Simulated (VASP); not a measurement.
**MgO: single point with LDA**

System: MgO, a slab with vacuum.

```
CELL_PARAMETERS angstrom
3.33300 0.00000 0.00000
-1.66650 2.88646 0.00000
0.00000 0.00000 28.00000
ATOMIC_POSITIONS crystal
Mg 0.33333 0.66667 0.50766
O 0.66667 0.33333 0.49234
```

```yaml
Program: VASP 6.6.1
Task: single point
Functional: LDA
Potentials_or_basis: VASP PAW LDA potentials, release 64 (Mg, O)
Cutoff: 520 eV
k_mesh: 9 × 9 × 1
Occupations: gaussian, width 0.02 eV
Spin: no spin polarisation
```

```yaml
Largest_force: 2.340 eV/Å
Band_gap_on_the_k_mesh: 2.20 eV (least direct gap 2.32 eV)
```

Forces on the atoms (eV/Å):
```
Mg   0.000  0.000 -2.340
O    0.000  0.000  2.340
```

Levels at points of the mesh, in eV from the valence-band top:
| k point | band 1 | band 2 | band 3 | band 4 | band 5 | band 6 | band 7 | band 8 |
| --- | --- | --- | --- | --- | --- | --- | --- | --- |
| (0.00, 0.00, 0.00) | -14.88 | -1.17 | -0.12 | -0.12 | 2.20 | 4.30 | 4.80 | 5.67 |

It took 97 s on 1 thread of Intel(R) Xeon(R) Platinum 8259CL CPU @ 2.50GHz (Skylake/Cascade Lake), on a shared host, peak memory 0.32 GiB.
